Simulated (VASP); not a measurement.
# MgO (Fm-3m) in VASP: single point with PBE

Aim: the single point of MgO with PBE.

All numbers are computed with VASP 6.6.1; they aren't measurements. Logs are shortened: lines on timing, memory, paths and dates and some standing lists are left out, and cuts for length are marked.

**What was measured.**

“Electronic structure of alkaline earth and post-transition metal oxides”, 2009, arxiv:0908.1581 quotes, for a bulk crystal of MgO: band gap 7.83 eV.

How close the calculation comes is told below.

### Step 1. The cell of the first run

It takes space group Fm-3m (No. 225, cubic). Conventional cell: a = 4.248 Å, b = 4.248 Å, c = 4.248 Å, α = 90.00°, β = 90.00°, γ = 90.00°. Within 2.8 Å of Mg (site symmetry m-3m) lie 6 O at 2.12 Å. O (site symmetry m-3m) has 6 Mg at 2.12 Å within 2.8 Å.

### Step 2. Single point, PBE

File INCAR:

```
SYSTEM = MgO
PREC = Accurate
ENCUT = 600
EDIFF = 1E-6
ISMEAR = 0
SIGMA = 0.02
LREAL = .FALSE.
LASPH = .TRUE.
NELM = 120
ALGO = Normal
ISIF = 2
LWAVE = .FALSE.
LCHARG = .FALSE.
GGA = PE
NBANDS = 11
GGA_COMPAT = .FALSE.
```

File KPOINTS:

```
Automatic mesh
0
G
  10 10 10
  0 0 0
```

File POSCAR:

```
MgO
1.0
    0.0000000000      2.1239902287      2.1239902287
    2.1239902287      0.0000000000      2.1239902287
    2.1239902287      2.1239902287      0.0000000000
Mg O
1 1
Direct
    0.0000000000      0.0000000000      0.0000000000
    0.5000000000      0.5000000000      0.5000000000
```

Potentials or basis: VASP PAW PBE potentials, release 64 (Mg, O).

Run with:

```sh
$ cat potpaw_PBE.64/Mg/POTCAR potpaw_PBE.64/O/POTCAR > POTCAR
$ mpirun -np 1 vasp_std > vasp.out
```

OUTCAR:

```text
SYSTEM = MgO
   PREC = Accurate
   ENCUT = 600
   EDIFF = 1E-6
   ISMEAR = 0
   LREAL = .FALSE.
   LASPH = .TRUE.
   NELM = 120
   ISIF = 2
   GGA = PE

 ion  position               nearest neighbor table
   1  0.000  0.000  0.000-   2 2.12   2 2.12   2 2.12   2 2.12   2 2.12   2 2.12
   2  0.500  0.500  0.500-   1 2.12   1 2.12   1 2.12   1 2.12   1 2.12   1 2.12

  LATTYP: Found a face centered cubic cell.
 ALAT       =     4.2479804574

  Lattice vectors:

 A1 = (   0.0000000000,   2.1239902287,   2.1239902287)
 A2 = (   2.1239902287,   0.0000000000,   2.1239902287)
 A3 = (   2.1239902287,   2.1239902287,   0.0000000000)

Analysis of symmetry for initial positions (statically):
=====================================================================
 Subroutine PRICEL returns:
 Original cell was already a primitive cell.

 Routine SETGRP: Setting up the symmetry group for a
 face centered cubic supercell.

 Subroutine GETGRP returns: Found 48 space group operations
 (whereof 48 operations were pure point group operations)
 out of a pool of 48 trial point group operations.

The static configuration has the point symmetry O_h .

Analysis of symmetry for dynamics (positions and initial velocities):
=====================================================================
 Subroutine PRICEL returns:
 Original cell was already a primitive cell.

 Routine SETGRP: Setting up the symmetry group for a
 face centered cubic supercell.

 Subroutine GETGRP returns: Found 48 space group operations
 (whereof 48 operations were pure point group operations)
 out of a pool of 48 trial point group operations.

The dynamic configuration has the point symmetry O_h .

 Subroutine INISYM returns: Found 48 space group operations
 (whereof 48 operations are pure point group operations),
 and found     1 'primitive' translations

----------------------------------------------------------------------------------------

                                     Primitive cell

  volume of cell :      19.1641

  direct lattice vectors                    reciprocal lattice vectors
     0.000000000  2.123990229  2.123990229    -0.235405979  0.235405979  0.235405979
     2.123990229  0.000000000  2.123990229     0.235405979 -0.235405979  0.235405979
     2.123990229  2.123990229  0.000000000     0.235405979  0.235405979 -0.235405979

  length of vectors
     3.003775788  3.003775788  3.003775788     0.407735117  0.407735117  0.407735117

  position of ions in fractional coordinates (direct lattice)
     0.000000000  0.000000000  0.000000000
     0.500000000  0.500000000  0.500000000

  ion indices of the primitive-cell ions
   primitive index   ion index
                 1           1
                 2           2

----------------------------------------------------------------------------------------

 KPOINTS: Automatic mesh

Automatic generation of k-mesh.
 Grid dimensions read from file:
 generate k-points for:   10   10   10

 Generating k-lattice:

  Cartesian coordinates                     Fractional coordinates (reciprocal lattice)
    -0.023540598  0.023540598  0.023540598     0.100000000  0.000000000  0.000000000
     0.023540598 -0.023540598  0.023540598     0.000000000  0.100000000  0.000000000
     0.023540598  0.023540598 -0.023540598     0.000000000  0.000000000  0.100000000

  Length of vectors
     0.040773512  0.040773512  0.040773512

  Shift w.r.t. Gamma in fractional coordinates (k-lattice)
     0.000000000  0.000000000  0.000000000

 Subroutine IBZKPT returns following result:
 ===========================================

 Found     47 irreducible k-points:

 Following reciprocal coordinates:
            Coordinates               Weight
  0.000000  0.000000  0.000000      1.000000
  0.100000  0.000000  0.000000      8.000000
  0.200000  0.000000  0.000000      8.000000
  0.300000  0.000000  0.000000      8.000000
  0.400000  0.000000  0.000000      8.000000
  0.500000  0.000000  0.000000      4.000000
[... 16 lines left out ...]
  0.300000  0.300000  0.000000      6.000000
  0.400000  0.300000  0.000000     24.000000
 [... further k-points ...]
   k-points           NKPTS =     47   k-points in BZ     NKDIM =     47   number of bands    NBANDS=     11
   number of dos      NEDOS =    301   number of ions     NIONS =      2
   total plane-waves  NPLWV =  13824
   dimension x,y,z NGX =    24 NGY =   24 NGZ =   24
   dimension x,y,z NGXF=    48 NGYF=   48 NGZF=   48
   ions per type =               1   1
   NGX,Y,Z   is equivalent  to a cutoff of  13.28, 13.28, 13.28 a.u.
   NGXF,Y,Z  is equivalent  to a cutoff of  26.57, 26.57, 26.57 a.u.
 SYSTEM =  MgO
   PREC   = accura    normal or accurate (medium, high low for compatibility)
   ISTART =      0    job   : 0-new  1-cont  2-samecut
   ICHARG =      2    charge: 1-file 2-atom 10-const
   ISPIN  =      1    spin polarized calculation?
   LNONCOLLINEAR =      F non collinear calculations
   LSORBIT =      F    spin-orbit coupling
   LASPH  =      T    aspherical Exc in radial PAW
   ENCUT  =  600.0 eV  44.10 Ry    6.64 a.u.   6.00  6.00  6.00*2*pi/ulx,y,z
   NELM   =    120;   NELMIN=  2; NELMDL= -5     # of ELM steps
   EDIFF  = 0.1E-05   stopping-criterion for ELM
   LREAL  =      F    real-space projection
   EDIFFG = 0.1E-04   stopping-criterion for IOM
   NSW    =      0    number of steps for IOM
   IBRION =     -1    ionic relax: 0-MD 1-quasi-New 2-CG
   NFREE  =      0    steps in history (QN), initial steepest desc. (CG)
   ISIF   =      2    stress and relaxation
   ISYM   =      2    0-nonsym 1-usesym 2-fastsym
   POTIM  = 0.5000    time-step for ionic-motion
   TEBEG  =    0.0;   TEEND  =   0.0 temperature during run
   PSTRESS=    0.0 pullay stress
   NELECT =       8.0000    total number of electrons
   NUPDOWN=      -1.0000    fix difference up-down
   EMIN   =  10.00;   EMAX   =-10.00  energy-range for DOS
   EFERMI =   0.00;   METHOD = LEGACY
   ISMEAR =     0;   SIGMA  =   0.02  broadening in eV -4-tet -1-fermi 0-gaus
   EFERMI_NEDOS =   21; number of points for ismear=-14 and -15
   IALGO  =     38    algorithm
   IMIX   =      4    mixing-type and parameters
     AMIX     =   0.40;   BMIX     =  1.00
     AMIX_MAG =   1.60;   BMIX_MAG =  1.00
  volume/ion in A,a.u.               =       9.58        64.66
  Fermi-wavevector in a.u.,A,eV,Ry     =   1.223514  2.312106 20.367741  1.496987
  Thomas-Fermi vector in A             =   2.358622
   LORBIT       =      0    0 simple, 1 ext, 2 COOP (PROOUT), +10 PAW based schemes
   GGA     = PE    functional components
   LHFCALC =     F    Hartree Fock is set to
   AEXX    =    0.0000 exact exchange contribution
   IVDW    =     0    specifies the selected vdW correction
   LEPSILON=     F    determine dielectric tensor
   LRPA    =     F    only Hartree local field effects (RPA)
 non-spin polarized calculation
 Gauss-broadening in eV      SIGMA  =   0.02
  energy-cutoff  :      600.00
  volume of cell :       19.16
 maximum number of plane-waves:       652
   NGX = 11   NGY = 11   NGZ = 11

 number of electron       8.0000004 magnetization

 Free energy of the ion-electron system (eV)
  ---------------------------------------------------
  ext. energy  EPLUGINS =         0.00000000
  ---------------------------------------------------
  free energy    TOTEN  =       -11.91497482 eV

  energy without entropy =      -11.91497482  energy(sigma->0) =      -11.91497482

 E-fermi :   3.2033     XC(G=0): -10.9582

 val. band max:        2.9966442021   @ k =   0.0000   0.0000   0.0000
 cond. band min:       7.4801451909   @ k =   0.0000   0.0000   0.0000
 fundamental gap:      4.4835009888
 Fermi energy:         3.2033391863

 k-point     1 :       0.0000    0.0000    0.0000
  band No.  band energies     occupation
      1     -14.1375      2.00000
      2       2.9966      2.00000
      3       2.9966      2.00000
      4       2.9966      2.00000
      5       7.4801      0.00000
      6      18.6540      0.00000
      7      18.6540      0.00000
      8      18.6540      0.00000
      9      22.5029      0.00000
     10      24.2491      0.00000
     11      24.2491      0.00000

 k-point     2 :       0.1000    0.0000    0.0000
  band No.  band energies     occupation
      1     -14.0366      2.00000
      2       2.3495      2.00000
      3       2.9320      2.00000
      4       2.9320      2.00000
      5       8.1117      0.00000
      6      17.4111      0.00000
      7      18.8842      0.00000
      8      18.8842      0.00000
      9      23.4832      0.00000
     10      23.4832      0.00000
     11      24.1105      0.00000

 k-point     3 :       0.2000    0.0000    0.0000
  band No.  band energies     occupation
      1     -13.7593      2.00000
      2       1.0540      2.00000
      3       2.7683      2.00000
      4       2.7683      2.00000
      5       9.3103      0.00000
      6      15.8910      0.00000
      7      19.3351      0.00000
      8      19.3351      0.00000
      9      22.7853      0.00000
     10      22.7853      0.00000
     11      24.8538      0.00000

 k-point     4 :       0.3000    0.0000    0.0000
  band No.  band energies     occupation
      1     -13.3862      2.00000
      2      -0.2309      2.00000
      3       2.5757      2.00000
      4       2.5757      2.00000
      5      10.2708      0.00000
      6      15.1553      0.00000
      7      19.4043      0.00000
      8      19.4043      0.00000
      9      23.2367      0.00000
     10      23.2367      0.00000
     11      24.2344      0.00000
[... 239 lines left out ...]
 k-point    22 :      -0.2000    0.2000    0.0000
  band No.  band energies     occupation
      1     -13.2750      2.00000
      2      -0.0390      2.00000
      3       1.7012      2.00000
      4       2.5741      2.00000
      5      11.1973      0.00000
      6      14.7640      0.00000
      7      17.8207      0.00000
      8      20.4848      0.00000
      9      21.2856      0.00000
     10      24.0612      0.00000
     11      27.3844      0.00000

 k-point    23 :       0.3000    0.3000    0.0000
  band No.  band energies     occupation
      1     -13.1925      2.00000
      2      -0.0873      2.00000
      3       2.0856      2.00000
      4       2.0856      2.00000
      5      11.5834      0.00000
      6      13.3781      0.00000
      7      17.1480      0.00000
      8      20.6249      0.00000
      9      20.6249      0.00000
     10      26.8568      0.00000
     11      29.8559      0.00000

 k-point    24 :       0.4000    0.3000    0.0000
  band No.  band energies     occupation
      1     -12.9576      2.00000
      2      -0.4958      2.00000
      3       1.7303      2.00000
      4       1.9427      2.00000
      5      12.3213      0.00000
      6      13.0943      0.00000
      7      16.3297      0.00000
      8      20.8419      0.00000
      9      21.0439      0.00000
     10      27.5723      0.00000
     11      29.4660      0.00000

 [... further k-points ...]
[... 5 lines left out ...]
  --------------------------------------------------------------------------------------
  -------------------------------------------------------------------------------------
  Total       -0.0442406     -0.0442406     -0.0442406      0.0000000      0.0000000     -0.0000000
  in kB       -3.6986570     -3.6986570     -3.6986570      0.0000000      0.0000000     -0.0000000
  external PRESSURE =      -3.6986570 kB  Pullay stress =       0.0000000 kB

 VOLUME and BASIS-vectors are now :
 -----------------------------------------------------------------------------
  energy-cutoff  :      600.00
  volume of cell :       19.16
      direct lattice vectors                 reciprocal lattice vectors
     0.000000000  2.123990229  2.123990229    -0.235405979  0.235405979  0.235405979
     2.123990229  0.000000000  2.123990229     0.235405979 -0.235405979  0.235405979
     2.123990229  2.123990229  0.000000000     0.235405979  0.235405979 -0.235405979

 POSITION                                       TOTAL-FORCE (eV/Angst)
 -----------------------------------------------------------------------------------
      0.00000      0.00000      0.00000         0.000000      0.000000      0.000000
      2.12399      2.12399      2.12399        -0.000000     -0.000000     -0.000000
 -----------------------------------------------------------------------------------
    total drift:                               -0.000000     -0.000000      0.000000

  FREE ENERGIE OF THE ION-ELECTRON SYSTEM (eV)
  ---------------------------------------------------
  free  energy   TOTEN  =       -11.9149748168 eV

  energy  without entropy=      -11.9149748168  energy(sigma->0) =      -11.91497482
```

Wall time 6.1 s (1 thread of Intel Xeon (Emerald Rapids), shared host); peak memory 0.14 GiB.

What came out:

```
Free energy            : -11.9150 eV
Pressure               : -0.4 GPa
Band gap on the k mesh : 4.48 eV
```

### Step 3. How close it comes

Step 2. Measured gap of MgO: 7.83 eV (quoted in “Electronic structure of alkaline earth and post-transition metal oxides”, 2009, arxiv:0908.1581). This calculation gives 4.48 eV (-3.35 eV). The value is that of PBE, without temperature or zero-point motion. Semilocal functionals fall short of measured gaps as a rule.
